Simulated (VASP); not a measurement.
# VZn7Te8 (F-43m) in VASP: single point with PBEsol

Aim: the single point of VZn7Te8 with PBEsol.

Everything below comes from runs of VASP 6.6.1. Logs are shortened: lines on timing, memory, paths and dates and some standing lists are left out, and cuts for length are marked.

**1. The cell of the first run**

Symmetry: F-43m, No. 216, cubic system. The conventional cell has a = 12.178 Å, b = 12.178 Å, c = 12.178 Å, α = 90.00°, β = 90.00°, γ = 90.00°. Within 3.5 Å of V (site symmetry -43m) lie 4 Te at 2.67 Å. Within 3.5 Å of Zn (site symmetry 2mm) lie 4 Te at 2.63 Å. Within 3.5 Å of Zn (site symmetry -43m) lie 4 Te at 2.64 Å. Within 3.5 Å of Te (site symmetry 3m) lie 3 Zn at 2.63 Å and 1 V at 2.67 Å. Within 3.5 Å of Te (site symmetry 3m) lie 4 Zn at 2.63 to 2.64 Å.

**2. Single point, PBEsol, collinear spin, ferromagnetic start**

Input file INCAR:

```
SYSTEM = VZn7Te8
  ALGO = Normal
  EDIFF = 1E-6
  ENCUT = 500
  GGA = PS
  GGA_COMPAT = .False.
  ISIF = 2
  ISMEAR = 0
  ISPIN = 2
  LASPH = .True.
  LCHARG = .True.
  LELF = .True.
  LMAXMIX = 4
  LORBIT = 11
  LREAL = .False.
  LVHAR = .True.
  LWAVE = .False.
  MAGMOM = 3 0 0 0 0 0 0 0 0 0 0 0 0 0 0 0
  NBANDS = 90
  NELM = 200
  PREC = Accurate
  SIGMA = 0.05
```

Input file KPOINTS:

```
k-points
0
Gamma
  3 3 3
  0 0 0
```

Input file POSCAR:

```
VZn7Te8
1.0
    0.0000000000      6.0890000000      6.0890000000
    6.0890000000      0.0000000000      6.0890000000
    6.0890000000      6.0890000000      0.0000000000
V Zn Te
1 7 8
Direct
    0.0000000000      0.0000000000      0.0000000000
    0.9995664833      0.9995664833      0.5004335167
    0.9995664833      0.5004335167      0.9995664833
    0.9995664833      0.5004335167      0.5004335167
    0.5004335167      0.9995664833      0.9995664833
    0.5004335167      0.9995664833      0.5004335167
    0.5004335167      0.5004335167      0.9995664833
    0.5000000000      0.5000000000      0.5000000000
    0.1267913600      0.1267913600      0.1267913600
    0.1267913600      0.1267913600      0.6196259199
    0.1267913600      0.6196259199      0.1267913600
    0.1249746444      0.6250084519      0.6250084519
    0.6196259199      0.1267913600      0.1267913600
    0.6250084519      0.1249746444      0.6250084519
    0.6250084519      0.6250084519      0.1249746444
    0.6250084519      0.6250084519      0.6250084519
```

Potentials or basis: VASP PAW PBE potentials, release 64 (V_sv, Zn, Te).

The run is started by

```sh
cat potpaw_PBE.64/V_sv/POTCAR potpaw_PBE.64/Zn/POTCAR potpaw_PBE.64/Te/POTCAR > POTCAR
mpirun -np 1 vasp_std > vasp.out
```

OUTCAR:

```text
SYSTEM = VZn7Te8
   EDIFF = 1E-6
   ENCUT = 500
   GGA = PS
   ISIF = 2
   ISMEAR = 0
   ISPIN = 2
   LASPH = .True.
   LORBIT = 11
   LREAL = .False.
   NELM = 200
   PREC = Accurate

 ion  position               nearest neighbor table
   1  0.000  0.000  0.000-   9 2.67  10 2.67  11 2.67  13 2.67
   2  1.000  1.000  0.500-  10 2.63   9 2.63  12 2.63  14 2.63
   3  1.000  0.500  1.000-  11 2.63   9 2.63  12 2.63  15 2.63
   4  1.000  0.500  0.500-  11 2.63  10 2.63  16 2.63  12 2.63
   5  0.500  1.000  1.000-  13 2.63   9 2.63  14 2.63  15 2.63
   6  0.500  1.000  0.500-  13 2.63  10 2.63  16 2.63  14 2.63
[... 8 lines left out ...]
  15  0.625  0.625  0.125-   3 2.63   5 2.63   7 2.63   8 2.64
  16  0.625  0.625  0.625-   4 2.63   6 2.63   7 2.63   8 2.64

  LATTYP: Found a face centered cubic cell.
 ALAT       =    12.1780000000

  Lattice vectors:

 A1 = (   0.0000000000,   6.0890000000,   6.0890000000)
 A2 = (   6.0890000000,   0.0000000000,   6.0890000000)
 A3 = (   6.0890000000,   6.0890000000,   0.0000000000)

Analysis of symmetry for initial positions (statically):
=====================================================================
 Subroutine PRICEL returns:
 Original cell was already a primitive cell.

 Routine SETGRP: Setting up the symmetry group for a
 face centered cubic supercell.

 Subroutine GETGRP returns: Found 24 space group operations
 (whereof 24 operations were pure point group operations)
 out of a pool of 48 trial point group operations.

The static configuration has the point symmetry T_d .

Analysis of symmetry for dynamics (positions and initial velocities):
=====================================================================
 Subroutine PRICEL returns:
 Original cell was already a primitive cell.

 Routine SETGRP: Setting up the symmetry group for a
 face centered cubic supercell.

 Subroutine GETGRP returns: Found 24 space group operations
 (whereof 24 operations were pure point group operations)
 out of a pool of 48 trial point group operations.

The dynamic configuration has the point symmetry T_d .

Analysis of structural, dynamic, and magnetic symmetry:
=====================================================================
 Subroutine PRICEL returns:
 Original cell was already a primitive cell.

 Routine SETGRP: Setting up the symmetry group for a
 face centered cubic supercell.

 Subroutine GETGRP returns: Found 24 space group operations
 (whereof 24 operations were pure point group operations)
 out of a pool of 48 trial point group operations.

The overall configuration has the point symmetry T_d .

 Subroutine INISYM returns: Found 24 space group operations
 (whereof 24 operations are pure point group operations),
 and found     1 'primitive' translations

----------------------------------------------------------------------------------------

                                     Primitive cell

  volume of cell :     451.5106

  direct lattice vectors                    reciprocal lattice vectors
     0.000000000  6.089000000  6.089000000    -0.082115290  0.082115290  0.082115290
     6.089000000  0.000000000  6.089000000     0.082115290 -0.082115290  0.082115290
     6.089000000  6.089000000  0.000000000     0.082115290  0.082115290 -0.082115290

  length of vectors
     8.611146381  8.611146381  8.611146381     0.142227854  0.142227854  0.142227854

  position of ions in fractional coordinates (direct lattice)
     0.000000000  0.000000000  0.000000000
     0.999566483  0.999566483  0.500433517
     0.999566483  0.500433517  0.999566483
     0.999566483  0.500433517  0.500433517
     0.500433517  0.999566483  0.999566483
     0.500433517  0.999566483  0.500433517
[... 8 lines left out ...]
     0.625008452  0.625008452  0.124974644
     0.625008452  0.625008452  0.625008452

  ion indices of the primitive-cell ions
   primitive index   ion index
                 1           1
                 2           2
                 3           3
                 4           4
                 5           5
                 6           6
[... 8 lines left out ...]
                15          15
                16          16

----------------------------------------------------------------------------------------

 KPOINTS: k-points

Automatic generation of k-mesh.
 Grid dimensions read from file:
 generate k-points for:    3    3    3

 Generating k-lattice:

  Cartesian coordinates                     Fractional coordinates (reciprocal lattice)
    -0.027371763  0.027371763  0.027371763     0.333333333  0.000000000  0.000000000
     0.027371763 -0.027371763  0.027371763     0.000000000  0.333333333  0.000000000
     0.027371763  0.027371763 -0.027371763     0.000000000  0.000000000  0.333333333

  Length of vectors
     0.047409285  0.047409285  0.047409285

  Shift w.r.t. Gamma in fractional coordinates (k-lattice)
     0.000000000  0.000000000  0.000000000

 Subroutine IBZKPT returns following result:
 ===========================================

 Found      4 irreducible k-points:

 Following reciprocal coordinates:
            Coordinates               Weight
  0.000000  0.000000  0.000000      1.000000
  0.333333  0.000000  0.000000      8.000000
  0.333333  0.333333  0.000000      6.000000
 -0.333333  0.333333  0.000000     12.000000
   k-points           NKPTS =      4   k-points in BZ     NKDIM =      4   number of bands    NBANDS=     90
   number of dos      NEDOS =    301   number of ions     NIONS =     16
   total plane-waves  NPLWV = 262144
   dimension x,y,z NGX =    64 NGY =   64 NGZ =   64
   dimension x,y,z NGXF=   128 NGYF=  128 NGZF=  128
   ions per type =               1   7   8
   NGX,Y,Z   is equivalent  to a cutoff of  12.36, 12.36, 12.36 a.u.
   NGXF,Y,Z  is equivalent  to a cutoff of  24.71, 24.71, 24.71 a.u.
 SYSTEM =  VZn7Te8
   PREC   = accura    normal or accurate (medium, high low for compatibility)
   ISTART =      0    job   : 0-new  1-cont  2-samecut
   ICHARG =      2    charge: 1-file 2-atom 10-const
   ISPIN  =      2    spin polarized calculation?
   LNONCOLLINEAR =      F non collinear calculations
   LSORBIT =      F    spin-orbit coupling
   LASPH  =      T    aspherical Exc in radial PAW
   ENCUT  =  500.0 eV  36.75 Ry    6.06 a.u.  15.70 15.70 15.70*2*pi/ulx,y,z
   NELM   =    200;   NELMIN=  2; NELMDL= -5     # of ELM steps
   EDIFF  = 0.1E-05   stopping-criterion for ELM
   LREAL  =      F    real-space projection
[... 7 lines left out ...]
   TEBEG  =    0.0;   TEEND  =   0.0 temperature during run
   PSTRESS=    0.0 pullay stress
   NELECT =     145.0000    total number of electrons
   NUPDOWN=      -1.0000    fix difference up-down
   EMIN   =  10.00;   EMAX   =-10.00  energy-range for DOS
   EFERMI =   0.00;   METHOD = LEGACY
   ISMEAR =     0;   SIGMA  =   0.05  broadening in eV -4-tet -1-fermi 0-gaus
   EFERMI_NEDOS =   21; number of points for ismear=-14 and -15
   IALGO  =     38    algorithm
   IMIX   =      4    mixing-type and parameters
     AMIX     =   0.40;   BMIX     =  1.00
     AMIX_MAG =   1.60;   BMIX_MAG =  1.00
  volume/ion in A,a.u.               =      28.22       190.43
  Fermi-wavevector in a.u.,A,eV,Ry     =   1.121093  2.118558 17.100467  1.256849
  Thomas-Fermi vector in A             =   2.257744
   LORBIT       =     11    0 simple, 1 ext, 2 COOP (PROOUT), +10 PAW based schemes
   GGA     = PS    functional components
   LHFCALC =     F    Hartree Fock is set to
   AEXX    =    0.0000 exact exchange contribution
   IVDW    =     0    specifies the selected vdW correction
   LEPSILON=     F    determine dielectric tensor
   LRPA    =     F    only Hartree local field effects (RPA)
 spin polarized calculation
 Gauss-broadening in eV      SIGMA  =   0.05
  energy-cutoff  :      500.00
  volume of cell :      451.51
 maximum number of plane-waves:     11575
   NGX = 31   NGY = 31   NGZ = 31

 number of electron     145.0000121 magnetization       3.0000043

 Free energy of the ion-electron system (eV)
  ---------------------------------------------------
  ext. energy  EPLUGINS =         0.00000000
  ---------------------------------------------------
  free energy    TOTEN  =       -53.64015345 eV

  energy without entropy =      -53.63774436  energy(sigma->0) =      -53.63894890

 E-fermi :   4.3053     XC(G=0):  -9.1921

 val. band max:        4.1269507288   @ k =   0.3333   0.3333   0.0000
 cond. band min:       4.3541474217   @ k =  -0.3333   0.3333   0.0000
 fundamental gap:      0.2271966929
 Fermi energy:         4.3052512235

 spin component 1

 k-point     1 :       0.0000    0.0000    0.0000
  band No.  band energies     occupation
      1     -60.5133      1.00000
      2     -34.5188      1.00000
      3     -34.5188      1.00000
      4     -34.5188      1.00000
      5      -8.4938      1.00000
      6      -7.6264      1.00000
[... 76 lines left out ...]
     83       5.8831      0.00000
     84       6.0661      0.00000

 k-point     2 :       0.3333    0.0000    0.0000
  band No.  band energies     occupation
      1     -60.5133      1.00000
      2     -34.5187      1.00000
      3     -34.5187      1.00000
      4     -34.5187      1.00000
      5      -8.3087      1.00000
      6      -7.8731      1.00000
[... 76 lines left out ...]
     83       6.4387      0.00000
     84       6.8776      0.00000

 k-point     3 :       0.3333    0.3333    0.0000
  band No.  band energies     occupation
      1     -60.5133      1.00000
      2     -34.5187      1.00000
      3     -34.5187      1.00000
      4     -34.5187      1.00000
      5      -8.2461      1.00000
      6      -7.6880      1.00000
[... 76 lines left out ...]
     83       6.9848      0.00000
     84       7.0707      0.00000

 k-point     4 :      -0.3333    0.3333    0.0000
  band No.  band energies     occupation
      1     -60.5133      1.00000
      2     -34.5187      1.00000
      3     -34.5187      1.00000
      4     -34.5187      1.00000
      5      -8.0429      1.00000
      6      -7.9110      1.00000
[... 76 lines left out ...]
     83       7.2705      0.00000
     84       7.4199      0.00000
 Fermi energy:         4.3052512235

 spin component 2

 k-point     1 :       0.0000    0.0000    0.0000
  band No.  band energies     occupation
      1     -58.1323      1.00000
      2     -32.1526      1.00000
      3     -32.1526      1.00000
      4     -32.1526      1.00000
      5      -8.4872      1.00000
      6      -7.6299      1.00000
[... 76 lines left out ...]
     83       6.5927      0.00000
     84       6.9349      0.00000

 k-point     2 :       0.3333    0.0000    0.0000
  band No.  band energies     occupation
      1     -58.1323      1.00000
      2     -32.1526      1.00000
      3     -32.1526      1.00000
      4     -32.1526      1.00000
      5      -8.3043      1.00000
      6      -7.8727      1.00000
[... 76 lines left out ...]
     83       7.0272      0.00000
     84       7.0990      0.00000

 k-point     3 :       0.3333    0.3333    0.0000
  band No.  band energies     occupation
      1     -58.1323      1.00000
      2     -32.1526      1.00000
      3     -32.1526      1.00000
      4     -32.1526      1.00000
      5      -8.2423      1.00000
      6      -7.6861      1.00000
[... 76 lines left out ...]
     83       7.1839      0.00000
     84       7.2751      0.00000

 k-point     4 :      -0.3333    0.3333    0.0000
  band No.  band energies     occupation
      1     -58.1323      1.00000
      2     -32.1526      1.00000
      3     -32.1526      1.00000
      4     -32.1526      1.00000
      5      -8.0422      1.00000
      6      -7.9151      1.00000
[... 76 lines left out ...]
     83       7.3657      0.00000
     84       7.4566      0.00000
 [bands above 84 left out]

------------------------ aborting loop because EDIFF is reached ----------------------------------------

  FORCE on cell =-STRESS in cart. coord.  units (eV):
  Direction    XX          YY          ZZ          XY          YZ          ZX
  --------------------------------------------------------------------------------------
  -------------------------------------------------------------------------------------
  Total       -0.1909968     -0.1909968     -0.1909968     -0.0000000     -0.0000000      0.0000000
  in kB       -0.6777488     -0.6777488     -0.6777488     -0.0000000     -0.0000000      0.0000000
  external PRESSURE =      -0.6777488 kB  Pullay stress =       0.0000000 kB

 VOLUME and BASIS-vectors are now :
 -----------------------------------------------------------------------------
  energy-cutoff  :      500.00
  volume of cell :      451.51
      direct lattice vectors                 reciprocal lattice vectors
     0.000000000  6.089000000  6.089000000    -0.082115290  0.082115290  0.082115290
     6.089000000  0.000000000  6.089000000     0.082115290 -0.082115290  0.082115290
     6.089000000  6.089000000  0.000000000     0.082115290  0.082115290 -0.082115290

 POSITION                                       TOTAL-FORCE (eV/Angst)
 -----------------------------------------------------------------------------------
      0.00000      0.00000      0.00000         0.000000      0.000000      0.000000
      9.13350      9.13350     12.17272         0.000000      0.000000     -0.024859
      9.13350     12.17272      9.13350         0.000000     -0.024859      0.000000
      6.09428      9.13350      9.13350         0.024859      0.000000      0.000000
     12.17272      9.13350      9.13350        -0.024859      0.000000      0.000000
      9.13350      6.09428      9.13350         0.000000      0.024859      0.000000
[... 8 lines left out ...]
      4.56665      4.56665      7.61135         0.003230      0.003230     -0.003230
      7.61135      7.61135      7.61135        -0.003230     -0.003230     -0.003230
 -----------------------------------------------------------------------------------
    total drift:                                0.000005      0.000005      0.000006

  FREE ENERGIE OF THE ION-ELECTRON SYSTEM (eV)
  ---------------------------------------------------
  free  energy   TOTEN  =       -53.6401534465 eV

  energy  without entropy=      -53.6377443554  energy(sigma->0) =      -53.63894890

 total charge

# of ion       s       p       d       tot
------------------------------------------
    1        2.218   6.117   3.092  11.428
    2        0.567   0.439   9.758  10.764
    3        0.567   0.439   9.758  10.764
    4        0.567   0.439   9.758  10.764
    5        0.567   0.439   9.758  10.764
    6        0.567   0.439   9.758  10.764
[... 8 lines left out ...]
   15        1.346   2.066   0.029   3.441
   16        1.346   2.066   0.029   3.441
--------------------------------------------------
tot         16.945  25.760  71.656 114.361

 magnetization (x)

# of ion       s       p       d       tot
------------------------------------------
    1        0.031   0.024   2.425   2.481
    2        0.013   0.004  -0.001   0.016
    3        0.013   0.004  -0.001   0.016
    4        0.013   0.004  -0.001   0.016
    5        0.013   0.004  -0.001   0.016
    6        0.013   0.004  -0.001   0.016
[... 8 lines left out ...]
   15        0.001  -0.000   0.000   0.001
   16        0.001  -0.000   0.000   0.001
--------------------------------------------------
tot          0.107  -0.159   2.462   2.410
```

It took 13 min on 1 thread of Intel Xeon 8259CL, shared host; peak memory 0.89 GiB.

What came out:

```yaml
Free_energy: -53.6402 eV
Pressure: -0.1 GPa
Largest_force: 0.289 eV/Å
Band_gap_on_the_k_mesh: zero (filled and empty bands overlap)
Net_moment: 3.00 μB per cell
Site_moments: V +2.48; Zn +0.02, -0.00 (each value once); Te -0.04, +0.00 (each value once) μB
Valence_electrons_inside_the_program's_atomic_spheres: V 11.43; Zn 10.76; Te 3.46, 3.44 (each value once)
```

Forces in eV/Å, atoms in the order of the input:
```
V    0.000  0.000  0.000
Zn   0.000  0.000 -0.025
Zn   0.000 -0.025  0.000
Zn   0.025  0.000  0.000
Zn  -0.025  0.000  0.000
Zn   0.000  0.025  0.000
Zn   0.000  0.000  0.025
Zn   0.000  0.000  0.000
Te  -0.167 -0.167 -0.167
Te   0.167  0.167 -0.167
Te   0.167 -0.167  0.167
Te  -0.003  0.003  0.003
Te  -0.167  0.167  0.167
Te   0.003 -0.003  0.003
Te   0.003  0.003 -0.003
Te  -0.003 -0.003 -0.003
```

Caveat: the PAW data sets were made with another functional, which shifts forces and pressure a little; spin-orbit coupling is left out, which moves the levels of the heavy elements.

The gap in the log of VASP goes by the Fermi energy; the results here count the filled bands.